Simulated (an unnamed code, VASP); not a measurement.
# Two plane-wave programs on Cu2O

```
Cu O
1.0
     4.21600    0.00000    0.00000
     0.00000    4.21600    0.00000
     0.00000    0.00000    4.21600
Cu O
4 2
Direct
  0.25000 0.25000 0.25000
  0.25000 0.75000 0.75000
  0.75000 0.75000 0.25000
  0.75000 0.25000 0.75000
  0.00000 0.00000 0.00000
  0.50000 0.50000 0.50000
```

Alike in both runs: task relaxation of the atoms; functional r2SCAN; k mesh 8 × 8 × 8; occupations fermi-dirac, width 0.02 eV; no spin polarisation.

|  | VASP | unnamed code |
| --- | --- | --- |
| version | VASP 6.6.1 | unnamed code |
| potentials or method | VASP PAW PBE potentials, release 64 (Cu, O) | PAW plane waves |
| plane-wave cutoff (eV) | 580 | 500 |
| valence electrons in the cell | 56 | 88 |

```csv
,VASP,unnamed code,unnamed code less VASP
"gap on the k mesh at the Fermi level, each at its own relaxed structure (eV)",0.84,0.84,0.000
```

VASP's potentials were made for PBE, not for r2SCAN. VASP's potentials hold 56 valence electrons a cell and the unnamed code's 88, so a difference there can come from the potentials and not from the codes. The unnamed code's warnings: stress scf threshold loose.

Noted on VASP's run: the relaxation stopped at its first step, so nothing moved.

Run times:

|  | VASP | unnamed code |
| --- | --- | --- |
| wall time | not given | 13 s |
| run on | 4 cores (one MPI rank each) | 2 threads |
| processor | AMD EPYC 7R13 (Zen 3) | Intel Xeon 6975P-C (Granite Rapids) |
| launch command | `mpirun -np 4 vasp_std > vasp.out` | `dft run input.yaml --threads 2 --pin off --max-ram 5632MiB --backend cpu --events-out ev --progress --plain --runs-dir out` |

Each time is that of a single run on a host shared with other jobs, which can slow it. The unnamed code's time covers its whole relaxation. The unnamed code was a development build. These times show the scale of the cost.
